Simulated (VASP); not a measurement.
Wanted: the native input for a VASP 6.6.1 run.

| Quantity | Value |
| --- | --- |
| Task | G0W0 quasiparticle levels |
| Functional | PBE |
| Potentials or basis | VASP PAW PBE potentials, release 64 (Al_GW, As_GW, Ga_d_GW) |
| Cutoff | 500 eV |
| k mesh | 2 × 2 × 2 |
| Occupations | gaussian, width 0.01 eV |
| Spin | no spin polarisation |
| Dipole correction | no |
| GW scheme | G0W0 |
| GW iterations | 1 |
| Cutoff of the response function | 60 |
| Frequency points | 48 |
| Empty bands | 239 |
| Further INCAR settings | ALGO = EVGW0; EDIFF = 1e-08; NBANDS = 252 |

The system is AlGaAs2.

```xyz
4
Lattice="4.0155 0.0000 0.0000 0.0000 4.0155 0.0000 0.0000 0.0000 5.6623" Properties=species:S:1:pos:R:3 pbc="T T T"
Al    0.0000    0.0000    0.0000
As    0.0000    2.0078    1.4115
As    2.0078    0.0000    4.2509
Ga    2.0078    2.0078    2.8312
```

These files were run (other wordings do the same):

POSCAR

```
AlGaAs2
1.0
    4.0155116269      0.0000000000      0.0000000000
    0.0000000000      4.0155116269      0.0000000000
    0.0000000000      0.0000000000      5.6623033954
Al As Ga
1 2 1
Direct
    0.0000000000      0.0000000000      0.0000000000
    0.0000000000      0.5000000000      0.2492713590
    0.5000000000      0.0000000000      0.7507286410
    0.5000000000      0.5000000000      0.5000000000
```

INCAR.step1

```
SYSTEM = AlGaAs2
  PREC = Accurate
  ENCUT = 500
  EDIFF = 1E-8
  ISMEAR = 0
  SIGMA = 0.01
  LREAL = .FALSE.
  LASPH = .TRUE.
  NELM = 100
  ALGO = Normal
  LWAVE = .TRUE.
  LCHARG = .FALSE.
  GGA = PE
```

INCAR.step2

```
SYSTEM = AlGaAs2
  PREC = Accurate
  ENCUT = 500
  EDIFF = 1E-8
  ISMEAR = 0
  SIGMA = 0.01
  LREAL = .FALSE.
  LASPH = .TRUE.
  NELM = 1
  ALGO = Exact
  LWAVE = .TRUE.
  LCHARG = .FALSE.
  GGA = PE
  NBANDS = 252
  LOPTICS = .TRUE.
  ISTART = 1
```

INCAR.step3

```
SYSTEM = AlGaAs2
  PREC = Accurate
  ENCUT = 500
  EDIFF = 1E-8
  ISMEAR = 0
  SIGMA = 0.01
  LREAL = .FALSE.
  LASPH = .TRUE.
  ALGO = EVGW0
  LWAVE = .FALSE.
  LCHARG = .FALSE.
  GGA = PE
  NELMGW = 1
  NBANDS = 252
  ENCUTGW = 60
  NOMEGA = 48
  PRECFOCK = Fast
  ISTART = 1
  NBANDSGW = 21
```

KPOINTS

```
Automatic mesh
0
G
  2 2 2
  0 0 0
```

Potentials or basis: VASP PAW PBE potentials, release 64 (Al_GW, As_GW, Ga_d_GW).

Command:

```console
$ cat potpaw_PBE.64/Al_GW/POTCAR potpaw_PBE.64/As_GW/POTCAR potpaw_PBE.64/Ga_d_GW/POTCAR > POTCAR
$ cp INCAR.step1 INCAR
$ mpirun -np 1 vasp_std > vasp.out
$ cp INCAR.step2 INCAR
$ mpirun -np 1 vasp_std > vasp.out
$ cp INCAR.step3 INCAR
$ mpirun -np 1 vasp_std > vasp.out
```

It gave:

| Property | Result |
| --- | --- |
| Band gap on the k mesh, mean-field level | 1.02 eV, indirect (least direct gap 1.02 eV) |
| Quasiparticle gap | 1.49 eV |
| Least direct quasiparticle gap | 1.80 eV |

Caveat: the k points lie up to 0.78 Å⁻¹ apart; bands, screening cutoff and mesh are small and nothing is extrapolated, so the quasiparticle values aren't converged.

Wall time 4 min on 1 thread of Intel(R) Xeon(R) Platinum 8488C (Sapphire Rapids), on a shared host, peak memory 1.1 GiB.
